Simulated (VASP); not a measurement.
# RbIn3Cl4 (F-43m) in VASP: single point with PBE

Aim: the single point of RbIn3Cl4 with PBE.

Program: VASP 6.6.1. These are calculated values, not measurements. Logs are shortened: lines on timing, memory, paths and dates and some standing lists are left out, and cuts for length are marked.

**1. The cell of the first run**

Symmetry: F-43m, No. 216, cubic system. Conventional cell: a = 12.441 Å, b = 12.441 Å, c = 12.441 Å, α = 90.00°, β = 90.00°, γ = 90.00°. In (site symmetry -43m) has 4 Cl at 2.67 Å within 3.5 Å. In (site symmetry -43m) has 4 Cl at 2.71 Å within 3.6 Å. Cl (site symmetry 3m) has 2 In at 2.67 to 2.71 Å within 3.5 Å.

The cell was generated, and may not be a known phase.

**2. Single point, PBE**

Contents of INCAR:

```
SYSTEM = RbIn3Cl4
PREC = Accurate
ENCUT = 500
EDIFF = 1E-6
ISMEAR = 0
SIGMA = 0.15
LREAL = .False.
LASPH = .True.
NELM = 120
ALGO = Normal
ISIF = 2
LWAVE = .False.
LCHARG = .True.
GGA = PE
LELF = .True.
LVHAR = .True.
NBANDS = 48
GGA_COMPAT = .False.
```

Contents of KPOINTS:

```
Automatic mesh
0
Gamma
  2 2 2
  0 0 0
```

Contents of POSCAR:

```
RbIn3Cl4
1.0
    0.0000000000      6.2207111916      6.2207111916
    6.2207111916      0.0000000000      6.2207111916
    6.2207111916      6.2207111916      0.0000000000
Rb In Cl
1 3 4
Direct
    0.5000000000      0.5000000000      0.5000000000
    0.2500000000      0.2500000000      0.2500000000
    0.7500000000      0.7500000000      0.7500000000
    0.0000000000      0.0000000000      0.0000000000
    0.1259086166      0.1259086166      0.1259086166
    0.1259086166      0.1259086166      0.6222741502
    0.1259086166      0.6222741502      0.1259086166
    0.6222741502      0.1259086166      0.1259086166
```

Potentials or basis: VASP PAW PBE potentials, release 64 (Rb_sv, In_d, Cl).

Command:

```console
$ cat potpaw_PBE.64/Rb_sv/POTCAR potpaw_PBE.64/In_d/POTCAR potpaw_PBE.64/Cl/POTCAR > POTCAR
$ mpirun -np 1 vasp_std > vasp.out
```

OUTCAR:

```text
SYSTEM = RbIn3Cl4
   PREC = Accurate
   ENCUT = 500
   EDIFF = 1E-6
   ISMEAR = 0
   LREAL = .False.
   LASPH = .True.
   NELM = 120
   ISIF = 2
   GGA = PE

 ion  position               nearest neighbor table
   1  0.500  0.500  0.500-
   2  0.250  0.250  0.250-   5 2.67   6 2.67   7 2.67   8 2.67
   3  0.750  0.750  0.750-
   4  0.000  0.000  0.000-   5 2.71   6 2.71   7 2.71   8 2.71
   5  0.126  0.126  0.126-   2 2.67   4 2.71
   6  0.126  0.126  0.622-   2 2.67   4 2.71
   7  0.126  0.622  0.126-   2 2.67   4 2.71
   8  0.622  0.126  0.126-   2 2.67   4 2.71

  LATTYP: Found a face centered cubic cell.
 ALAT       =    12.4414223832

  Lattice vectors:

 A1 = (   0.0000000000,   6.2207111916,   6.2207111916)
 A2 = (   6.2207111916,   0.0000000000,   6.2207111916)
 A3 = (   6.2207111916,   6.2207111916,   0.0000000000)

Analysis of symmetry for initial positions (statically):
=====================================================================
 Subroutine PRICEL returns:
 Original cell was already a primitive cell.

 Routine SETGRP: Setting up the symmetry group for a
 face centered cubic supercell.

 Subroutine GETGRP returns: Found 24 space group operations
 (whereof 24 operations were pure point group operations)
 out of a pool of 48 trial point group operations.

The static configuration has the point symmetry T_d .

Analysis of symmetry for dynamics (positions and initial velocities):
=====================================================================
 Subroutine PRICEL returns:
 Original cell was already a primitive cell.

 Routine SETGRP: Setting up the symmetry group for a
 face centered cubic supercell.

 Subroutine GETGRP returns: Found 24 space group operations
 (whereof 24 operations were pure point group operations)
 out of a pool of 48 trial point group operations.

The dynamic configuration has the point symmetry T_d .

 Subroutine INISYM returns: Found 24 space group operations
 (whereof 24 operations are pure point group operations),
 and found     1 'primitive' translations

----------------------------------------------------------------------------------------

                                     Primitive cell

  volume of cell :     481.4488

  direct lattice vectors                    reciprocal lattice vectors
     0.000000000  6.220711192  6.220711192    -0.080376662  0.080376662  0.080376662
     6.220711192  0.000000000  6.220711192     0.080376662 -0.080376662  0.080376662
     6.220711192  6.220711192  0.000000000     0.080376662  0.080376662 -0.080376662

  length of vectors
     8.797414135  8.797414135  8.797414135     0.139216462  0.139216462  0.139216462

  position of ions in fractional coordinates (direct lattice)
     0.500000000  0.500000000  0.500000000
     0.250000000  0.250000000  0.250000000
     0.750000000  0.750000000  0.750000000
     0.000000000  0.000000000  0.000000000
     0.125908617  0.125908617  0.125908617
     0.125908617  0.125908617  0.622274150
     0.125908617  0.622274150  0.125908617
     0.622274150  0.125908617  0.125908617

  ion indices of the primitive-cell ions
   primitive index   ion index
                 1           1
                 2           2
                 3           3
                 4           4
                 5           5
                 6           6
                 7           7
                 8           8

----------------------------------------------------------------------------------------

 KPOINTS: Automatic mesh

Automatic generation of k-mesh.
 Grid dimensions read from file:
 generate k-points for:    2    2    2

 Generating k-lattice:

  Cartesian coordinates                     Fractional coordinates (reciprocal lattice)
    -0.040188331  0.040188331  0.040188331     0.500000000  0.000000000  0.000000000
     0.040188331 -0.040188331  0.040188331     0.000000000  0.500000000  0.000000000
     0.040188331  0.040188331 -0.040188331     0.000000000  0.000000000  0.500000000

  Length of vectors
     0.069608231  0.069608231  0.069608231

  Shift w.r.t. Gamma in fractional coordinates (k-lattice)
     0.000000000  0.000000000  0.000000000

 Subroutine IBZKPT returns following result:
 ===========================================

 Found      3 irreducible k-points:

 Following reciprocal coordinates:
            Coordinates               Weight
  0.000000  0.000000  0.000000      1.000000
  0.500000  0.000000  0.000000      4.000000
  0.500000  0.500000  0.000000      3.000000
   k-points           NKPTS =      3   k-points in BZ     NKDIM =      3   number of bands    NBANDS=     48
   number of dos      NEDOS =    301   number of ions     NIONS =      8
   total plane-waves  NPLWV = 262144
   dimension x,y,z NGX =    64 NGY =   64 NGZ =   64
   dimension x,y,z NGXF=   128 NGYF=  128 NGZF=  128
   ions per type =               1   3   4
   NGX,Y,Z   is equivalent  to a cutoff of  12.09, 12.09, 12.09 a.u.
   NGXF,Y,Z  is equivalent  to a cutoff of  24.19, 24.19, 24.19 a.u.
 SYSTEM =  RbIn3Cl4
   PREC   = accura    normal or accurate (medium, high low for compatibility)
   ISTART =      0    job   : 0-new  1-cont  2-samecut
   ICHARG =      2    charge: 1-file 2-atom 10-const
   ISPIN  =      1    spin polarized calculation?
   LNONCOLLINEAR =      F non collinear calculations
   LSORBIT =      F    spin-orbit coupling
   LASPH  =      T    aspherical Exc in radial PAW
   ENCUT  =  500.0 eV  36.75 Ry    6.06 a.u.  16.04 16.04 16.04*2*pi/ulx,y,z
   NELM   =    120;   NELMIN=  2; NELMDL= -5     # of ELM steps
   EDIFF  = 0.1E-05   stopping-criterion for ELM
   LREAL  =      F    real-space projection
   EDIFFG = 0.1E-04   stopping-criterion for IOM
   NSW    =      0    number of steps for IOM
   IBRION =     -1    ionic relax: 0-MD 1-quasi-New 2-CG
   NFREE  =      0    steps in history (QN), initial steepest desc. (CG)
   ISIF   =      2    stress and relaxation
   ISYM   =      2    0-nonsym 1-usesym 2-fastsym
   POTIM  = 0.5000    time-step for ionic-motion
   TEBEG  =    0.0;   TEEND  =   0.0 temperature during run
   PSTRESS=    0.0 pullay stress
   NELECT =      76.0000    total number of electrons
   NUPDOWN=      -1.0000    fix difference up-down
   EMIN   =  10.00;   EMAX   =-10.00  energy-range for DOS
   EFERMI =   0.00;   METHOD = LEGACY
   ISMEAR =     0;   SIGMA  =   0.15  broadening in eV -4-tet -1-fermi 0-gaus
   EFERMI_NEDOS =   21; number of points for ismear=-14 and -15
   IALGO  =     38    algorithm
   IMIX   =      4    mixing-type and parameters
     AMIX     =   0.40;   BMIX     =  1.00
     AMIX_MAG =   1.60;   BMIX_MAG =  1.00
  volume/ion in A,a.u.               =      60.18       406.12
  Fermi-wavevector in a.u.,A,eV,Ry     =   0.884768  1.671969 10.650833  0.782814
  Thomas-Fermi vector in A             =   2.005712
   LORBIT       =      0    0 simple, 1 ext, 2 COOP (PROOUT), +10 PAW based schemes
   GGA     = PE    functional components
   LHFCALC =     F    Hartree Fock is set to
   AEXX    =    0.0000 exact exchange contribution
   IVDW    =     0    specifies the selected vdW correction
   LEPSILON=     F    determine dielectric tensor
   LRPA    =     F    only Hartree local field effects (RPA)
 non-spin polarized calculation
 Gauss-broadening in eV      SIGMA  =   0.15
  energy-cutoff  :      500.00
  volume of cell :      481.45
 maximum number of plane-waves:     12278
   NGX = 33   NGY = 33   NGZ = 33

 number of electron      76.0000038 magnetization

 Free energy of the ion-electron system (eV)
  ---------------------------------------------------
  ext. energy  EPLUGINS =         0.00000000
  ---------------------------------------------------
  free energy    TOTEN  =       -20.81358231 eV

  energy without entropy =      -20.68589769  energy(sigma->0) =      -20.74974000

 E-fermi :   0.6723     XC(G=0):  -5.5680

 val. band max:        0.6350662000   @ k =   0.5000   0.0000   0.0000
 cond. band min:       0.7107095177   @ k =   0.5000   0.5000   0.0000
 fundamental gap:      0.0756433177
 Fermi energy:         0.6723268776

 k-point     1 :       0.0000    0.0000    0.0000
  band No.  band energies     occupation
      1     -29.0567      2.00000
      2     -15.5598      2.00000
      3     -15.5598      2.00000
      4     -15.5598      2.00000
      5     -15.5583      2.00000
      6     -15.5583      2.00000
      7     -15.2118      2.00000
      8     -15.2118      2.00000
      9     -15.2118      2.00000
     10     -15.1561      2.00000
     11     -13.9699      2.00000
     12     -13.9699      2.00000
     13     -13.9699      2.00000
     14     -13.9535      2.00000
     15     -13.9535      2.00000
     16     -13.8551      2.00000
     17     -13.8551      2.00000
     18     -13.6507      2.00000
     19     -13.6507      2.00000
     20     -13.6507      2.00000
     21     -13.0957      2.00000
     22     -13.0957      2.00000
     23     -13.0957      2.00000
     24      -6.5647      2.00000
     25      -4.9865      2.00000
     26      -4.2105      2.00000
     27      -4.2105      2.00000
     28      -4.2105      2.00000
     29      -3.1206      2.00000
     30      -3.1206      2.00000
     31      -3.0203      2.00000
     32      -3.0203      2.00000
     33      -3.0203      2.00000
     34      -2.8178      2.00000
     35      -2.8178      2.00000
     36      -2.8178      2.00000
     37      -2.7141      2.00000
     38       0.8779      0.05256
     39       0.8779      0.05256
     40       0.8779      0.05256
     41       1.6228      0.00000
     42       2.0113      0.00000
     43       2.6966      0.00000
     44       2.6966      0.00000
     45       2.6966      0.00000
     46       3.9665      0.00000
     47       3.9665      0.00000
     48       3.9665      0.00000

 k-point     2 :       0.5000    0.0000    0.0000
  band No.  band energies     occupation
      1     -29.0567      2.00000
      2     -15.5598      2.00000
      3     -15.5598      2.00000
      4     -15.5598      2.00000
      5     -15.5583      2.00000
      6     -15.5583      2.00000
      7     -15.2118      2.00000
      8     -15.2118      2.00000
      9     -15.2010      2.00000
     10     -15.1702      2.00000
     11     -13.9694      2.00000
     12     -13.9694      2.00000
     13     -13.9534      2.00000
     14     -13.9534      2.00000
     15     -13.8970      2.00000
     16     -13.8551      2.00000
     17     -13.8551      2.00000
     18     -13.7289      2.00000
     19     -13.6515      2.00000
     20     -13.6515      2.00000
     21     -13.0957      2.00000
     22     -13.0957      2.00000
     23     -13.0956      2.00000
     24      -6.1787      2.00000
     25      -5.1259      2.00000
     26      -4.9857      2.00000
     27      -4.1512      2.00000
     28      -4.1512      2.00000
     29      -3.2502      2.00000
     30      -3.0889      2.00000
     31      -3.0889      2.00000
     32      -3.0725      2.00000
     33      -3.0725      2.00000
     34      -2.9091      2.00000
     35      -2.9091      2.00000
     36      -2.8173      2.00000
     37      -1.3559      2.00000
     38       0.6351      1.27463
     39       0.7463      0.48536
     40       0.8997      0.03207
     41       0.8997      0.03207
     42       2.1623      0.00000
     43       2.9852      0.00000
     44       2.9852      0.00000
     45       3.7501      0.00000
     46       3.8714      0.00000
     47       4.1705      0.00000
     48       4.1705      0.00000

 k-point     3 :       0.5000    0.5000    0.0000
  band No.  band energies     occupation
      1     -29.0567      2.00000
      2     -15.5598      2.00000
      3     -15.5598      2.00000
      4     -15.5598      2.00000
      5     -15.5583      2.00000
      6     -15.5583      2.00000
      7     -15.2119      2.00000
      8     -15.2119      2.00000
      9     -15.1939      2.00000
     10     -15.1783      2.00000
     11     -13.9688      2.00000
     12     -13.9688      2.00000
     13     -13.9534      2.00000
     14     -13.9534      2.00000
     15     -13.8555      2.00000
     16     -13.8552      2.00000
     17     -13.8485      2.00000
     18     -13.7784      2.00000
     19     -13.6522      2.00000
     20     -13.6522      2.00000
     21     -13.0956      2.00000
     22     -13.0956      2.00000
     23     -13.0956      2.00000
     24      -5.7715      2.00000
     25      -5.6658      2.00000
     26      -4.9940      2.00000
     27      -4.0893      2.00000
     28      -4.0893      2.00000
     29      -3.2147      2.00000
     30      -3.1706      2.00000
     31      -3.1706      2.00000
     32      -3.1597      2.00000
     33      -2.9788      2.00000
     34      -2.9666      2.00000
     35      -2.8730      2.00000
     36      -2.8730      2.00000
     37      -0.4122      2.00000
     38      -0.2370      2.00000
     39       0.7107      0.71745
     40       0.8676      0.06558
     41       0.8676      0.06558
     42       2.3129      0.00000
     43       3.4002      0.00000
     44       3.4002      0.00000
     45       3.4914      0.00000
     46       3.9850      0.00000
     47       4.0199      0.00000
     48       4.2036      0.00000

------------------------ aborting loop because EDIFF is reached ----------------------------------------

  FORCE on cell =-STRESS in cart. coord.  units (eV):
  Direction    XX          YY          ZZ          XY          YZ          ZX
  --------------------------------------------------------------------------------------
  -------------------------------------------------------------------------------------
  Total        1.1052188      1.1052188      1.1052188     -0.0000000     -0.0000000     -0.0000000
  in kB        3.6779745      3.6779745      3.6779745     -0.0000000     -0.0000000     -0.0000000
  external PRESSURE =       3.6779745 kB  Pullay stress =       0.0000000 kB

 VOLUME and BASIS-vectors are now :
 -----------------------------------------------------------------------------
  energy-cutoff  :      500.00
  volume of cell :      481.45
      direct lattice vectors                 reciprocal lattice vectors
     0.000000000  6.220711192  6.220711192    -0.080376662  0.080376662  0.080376662
     6.220711192  0.000000000  6.220711192     0.080376662 -0.080376662  0.080376662
     6.220711192  6.220711192  0.000000000     0.080376662  0.080376662 -0.080376662

 POSITION                                       TOTAL-FORCE (eV/Angst)
 -----------------------------------------------------------------------------------
      6.22071      6.22071      6.22071        -0.000000     -0.000000     -0.000000
      3.11036      3.11036      3.11036        -0.000000     -0.000000     -0.000000
      9.33107      9.33107      9.33107        -0.000000     -0.000000     -0.000000
      0.00000      0.00000      0.00000        -0.000000     -0.000000     -0.000000
      1.56648      1.56648      1.56648        -0.005139     -0.005139     -0.005139
      4.65423      4.65423      1.56648         0.005139      0.005139     -0.005139
      4.65423      1.56648      4.65423         0.005139     -0.005139      0.005139
      1.56648      4.65423      4.65423        -0.005139      0.005139      0.005139
 -----------------------------------------------------------------------------------
    total drift:                               -0.000000     -0.000000     -0.000000

  FREE ENERGIE OF THE ION-ELECTRON SYSTEM (eV)
  ---------------------------------------------------
  free  energy   TOTEN  =       -20.8135823113 eV

  energy  without entropy=      -20.6858976890  energy(sigma->0) =      -20.74974000
```

Run time: 97 s. Hardware: 1 thread of Intel Xeon 8481C, shared host; peak memory 0.61 GiB.

What came out:

- Free energy: -20.8136 eV
- Pressure: 0.4 GPa
- Largest force: 0.009 eV/Å
- Band gap on the k mesh: zero (bands 38 and 39 overlap by 0.17 eV)

Forces on the atoms (eV/Å):
```
Rb   0.000  0.000  0.000
In   0.000  0.000  0.000
In   0.000  0.000  0.000
In   0.000  0.000  0.000
Cl  -0.005 -0.005 -0.005
Cl   0.005  0.005 -0.005
Cl   0.005 -0.005  0.005
Cl  -0.005  0.005  0.005
```

Caveat: the k points lie up to 0.44 Å⁻¹ apart; spin-orbit coupling is left out, which moves the levels of the heavy elements.

The gap in the log of VASP goes by the Fermi energy; the results here count the filled bands.